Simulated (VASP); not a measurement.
# Ge (I4_1/amd) in VASP: single point with r2SCAN

Aim: the single point of Ge with r2SCAN.

Everything below comes from runs of VASP 6.6.1. Logs are shortened: lines on timing, memory, paths and dates and some standing lists are left out, and cuts for length are marked.

## (1) The cell of the first run

It takes space group I4_1/amd (No. 141, tetragonal). The conventional cell has a = 5.220 Å, b = 5.220 Å, c = 2.720 Å, α = 90.00°, β = 90.00°, γ = 90.00°. Ge (site symmetry -4m2) has 10 Ge at 2.70 to 3.31 Å within 3.6 Å.

## (2) Single point, r2SCAN

The input, POSCAR:

```
Ge
1.0
   -2.6097610844      2.6097610844      1.3598953547
    2.6097610844     -2.6097610844      1.3598953547
    2.6097610844      2.6097610844     -1.3598953547
Ge
2
Direct
    0.2500000000      0.7500000000      0.5000000000
    0.5000000000      0.5000000000      0.0000000000
```

The input, INCAR.step1:

```
ALGO = Normal
EDIFF = 1E-4
ENCUT = 520
GGA = PE
ISMEAR = 0
LASPH = True
LCHARG = False
LREAL = False
LWAVE = True
NBANDS = 21
NELM = 60
PREC = Accurate
SIGMA = 0.15
```

The input, INCAR.step2:

```
ALGO = Normal
EDIFF = 1E-6
ENCUT = 520
ISIF = 2
ISMEAR = 0
ISTART = 1
LASPH = True
LCHARG = False
LMIXTAU = True
LREAL = False
LWAVE = False
METAGGA = R2SCAN
NBANDS = 21
NELM = 60
PREC = Accurate
SIGMA = 0.15
```

The input, KPOINTS:

```
k-points
0
Gamma
  22 22 22
```

Potentials or basis: VASP PAW PBE potentials, release 64 (Ge_d).

On the command line:

```console
> cat potpaw_PBE.64/Ge_d/POTCAR > POTCAR
> cp INCAR.step1 INCAR
> mpirun -np 1 vasp_std > vasp.out
> cp INCAR.step2 INCAR
> mpirun -np 1 vasp_std > vasp.out
```

OUTCAR:

```text
EDIFF = 1E-6
   ENCUT = 520
   ISIF = 2
   ISMEAR = 0
   ISTART = 1
   LASPH = True
   LREAL = False
   METAGGA = R2SCAN
   NELM = 60
   PREC = Accurate

 ion  position               nearest neighbor table
   1  0.250  0.750  0.500-   2 2.70   2 2.70   2 2.70   2 2.70
   2  0.500  0.500  0.000-   1 2.70   1 2.70   1 2.70   1 2.70

  LATTYP: Found a body centered tetragonal cell.
 ALAT       =     5.2195221688
 C/A-ratio  =     0.5210804019

  Lattice vectors:

 A1 = (  -2.6097610844,   2.6097610844,   1.3598953547)
 A2 = (   2.6097610844,  -2.6097610844,   1.3598953547)
 A3 = (   2.6097610844,   2.6097610844,  -1.3598953547)

Analysis of symmetry for initial positions (statically):
=====================================================================
 Subroutine PRICEL returns:
 Original cell was already a primitive cell.

 Routine SETGRP: Setting up the symmetry group for a
 body centered tetragonal supercell.

 Subroutine GETGRP returns: Found 16 space group operations
 (whereof  8 operations were pure point group operations)
 out of a pool of 16 trial point group operations.

The static configuration has the point symmetry D_2d.
 The point group associated with its full space group is D_4h.

Analysis of symmetry for dynamics (positions and initial velocities):
=====================================================================
 Subroutine PRICEL returns:
 Original cell was already a primitive cell.

 Routine SETGRP: Setting up the symmetry group for a
 body centered tetragonal supercell.

 Subroutine GETGRP returns: Found 16 space group operations
 (whereof  8 operations were pure point group operations)
 out of a pool of 16 trial point group operations.

The dynamic configuration has the point symmetry D_2d.
 The point group associated with its full space group is D_4h.

 Subroutine INISYM returns: Found 16 space group operations
 (whereof  8 operations are pure point group operations),
 and found     1 'primitive' translations

----------------------------------------------------------------------------------------

                                     Primitive cell

  volume of cell :      37.0482

  direct lattice vectors                    reciprocal lattice vectors
[... 76 lines left out ...]
   NGXF,Y,Z  is equivalent  to a cutoff of  25.36, 25.36, 25.36 a.u.
 SYSTEM =  unknown system
   PREC   = accura    normal or accurate (medium, high low for compatibility)
   ISTART =      1    job   : 0-new  1-cont  2-samecut
   ICHARG =      0    charge: 1-file 2-atom 10-const
   ISPIN  =      1    spin polarized calculation?
   LNONCOLLINEAR =      F non collinear calculations
   LSORBIT =      F    spin-orbit coupling
   LASPH  =      T    aspherical Exc in radial PAW
   ENCUT  =  520.0 eV  38.22 Ry    6.18 a.u.   7.31  7.31  7.31*2*pi/ulx,y,z
   NELM   =     60;   NELMIN=  2; NELMDL=  0     # of ELM steps
   EDIFF  = 0.1E-05   stopping-criterion for ELM
   LREAL  =      F    real-space projection
   EDIFFG = 0.1E-04   stopping-criterion for IOM
   NSW    =      0    number of steps for IOM
   IBRION =     -1    ionic relax: 0-MD 1-quasi-New 2-CG
   NFREE  =      0    steps in history (QN), initial steepest desc. (CG)
   ISIF   =      2    stress and relaxation
   ISYM   =      2    0-nonsym 1-usesym 2-fastsym
   POTIM  = 0.5000    time-step for ionic-motion
   TEBEG  =    0.0;   TEEND  =   0.0 temperature during run
   PSTRESS=    0.0 pullay stress
   NELECT =      28.0000    total number of electrons
   NUPDOWN=      -1.0000    fix difference up-down
   EMIN   =  10.00;   EMAX   =-10.00  energy-range for DOS
   EFERMI =   0.00;   METHOD = LEGACY
   ISMEAR =     0;   SIGMA  =   0.15  broadening in eV -4-tet -1-fermi 0-gaus
   EFERMI_NEDOS =   21; number of points for ismear=-14 and -15
   IALGO  =     38    algorithm
   IMIX   =      4    mixing-type and parameters
     AMIX     =   0.40;   BMIX     =  1.00
     AMIX_MAG =   1.60;   BMIX_MAG =  1.00
  volume/ion in A,a.u.               =      18.52       125.01
  Fermi-wavevector in a.u.,A,eV,Ry     =   1.491209  2.817976 30.255333  2.223704
  Thomas-Fermi vector in A             =   2.603893
   LORBIT       =      0    0 simple, 1 ext, 2 COOP (PROOUT), +10 PAW based schemes
   METAGGA = R2SCAN    functional components
   LHFCALC =     F    Hartree Fock is set to
   AEXX    =    0.0000 exact exchange contribution
   IVDW    =     0    specifies the selected vdW correction
   LEPSILON=     F    determine dielectric tensor
   LRPA    =     F    only Hartree local field effects (RPA)
 non-spin polarized calculation
 Gauss-broadening in eV      SIGMA  =   0.15
  energy-cutoff  :      520.00
  volume of cell :       37.05
 maximum number of plane-waves:      1023
 NGX is ok and might be reduce to    30

 number of electron      28.0000007 magnetization

 Free energy of the ion-electron system (eV)
  ---------------------------------------------------
  ext. energy  EPLUGINS =         0.00000000
  ---------------------------------------------------
  free energy    TOTEN  =       -27.01050701 eV

  energy without entropy =      -27.00231441  energy(sigma->0) =      -27.00641071

 E-fermi :   6.6596     XC(G=0): -12.3770

 val. band max:        6.6589171196   @ k =  -0.0455  -0.2273   0.0455
 cond. band min:       6.6616384677   @ k =   0.3636  -0.0000   0.0000
 fundamental gap:      0.0027213481
 Fermi energy:         6.6595535700

 k-point     1 :       0.0000    0.0000    0.0000
  band No.  band energies     occupation
      1     -18.8036      2.00000
      2     -18.7878      2.00000
      3     -18.7572      2.00000
      4     -18.7247      2.00000
      5     -18.6059      2.00000
      6     -18.6059      2.00000
[... 565 lines left out ...]
     20      18.0586      0.00000
     21      19.5830      0.00000

 [... further k-points ...]
[... 5 lines left out ...]
  --------------------------------------------------------------------------------------
  -------------------------------------------------------------------------------------
  Total       -0.2403779     -0.2403779      0.8721483      0.0000000      0.0000000      0.0000000
  in kB      -10.3953263    -10.3953263     37.7167208      0.0000000      0.0000000      0.0000000
  external PRESSURE =       5.6420227 kB  Pullay stress =       0.0000000 kB

 VOLUME and BASIS-vectors are now :
 -----------------------------------------------------------------------------
  energy-cutoff  :      520.00
  volume of cell :       37.05
      direct lattice vectors                 reciprocal lattice vectors
    -2.609761084  2.609761084  1.359895355     0.000000000  0.191588419  0.367675350
     2.609761084 -2.609761084  1.359895355     0.191588419  0.000000000  0.367675350
     2.609761084  2.609761084 -1.359895355     0.191588419  0.191588419  0.000000000

 POSITION                                       TOTAL-FORCE (eV/Angst)
 -----------------------------------------------------------------------------------
      2.60976      0.00000      0.67995         0.000000      0.000000      0.000000
      0.00000      0.00000      1.35990        -0.000000     -0.000000     -0.000000
 -----------------------------------------------------------------------------------
    total drift:                                0.000000     -0.000000      0.000000

  FREE ENERGIE OF THE ION-ELECTRON SYSTEM (eV)
  ---------------------------------------------------
  free  energy   TOTEN  =       -27.0105070131 eV

  energy  without entropy=      -27.0023144064  energy(sigma->0) =      -27.00641071
```

Wall time 17 min (1 thread of Intel Xeon 6975P-C (Granite Rapids), shared host); peak memory 0.58 GiB.

What came out:

```
Free energy            : -27.0105 eV
Pressure               : 0.6 GPa
Band gap on the k mesh : zero (bands 14 and 15 overlap by 5.16 eV)
```

Levels at points of the mesh, in eV from the Fermi level:
| k point | band 10 | band 11 | band 12 | band 13 | band 14 | band 15 | band 16 | band 17 | band 18 | band 19 |
| --- | --- | --- | --- | --- | --- | --- | --- | --- | --- | --- |
| (0.00, 0.00, 0.00) | -25.15 | -13.93 | -4.64 | -2.71 | -2.71 | 3.61 | 7.56 | 7.56 | 9.34 | 9.67 |
| (0.50, 0.00, 0.00) | -25.17 | -8.01 | -6.47 | -2.67 | -2.34 | -1.21 | 2.91 | 3.76 | 5.77 | 9.17 |
| (0.50, 0.50, 0.00) | -25.23 | -11.14 | -11.14 | 0.34 | 0.34 | 1.77 | 1.77 | 8.90 | 8.90 | 12.80 |
| (0.50, 0.50, 0.50) | -25.26 | -9.50 | -9.50 | -6.19 | -6.19 | 7.55 | 7.55 | 11.02 | 11.02 | 16.07 |

Caveat: the PAW data sets were made with another functional, which shifts forces and pressure a little.
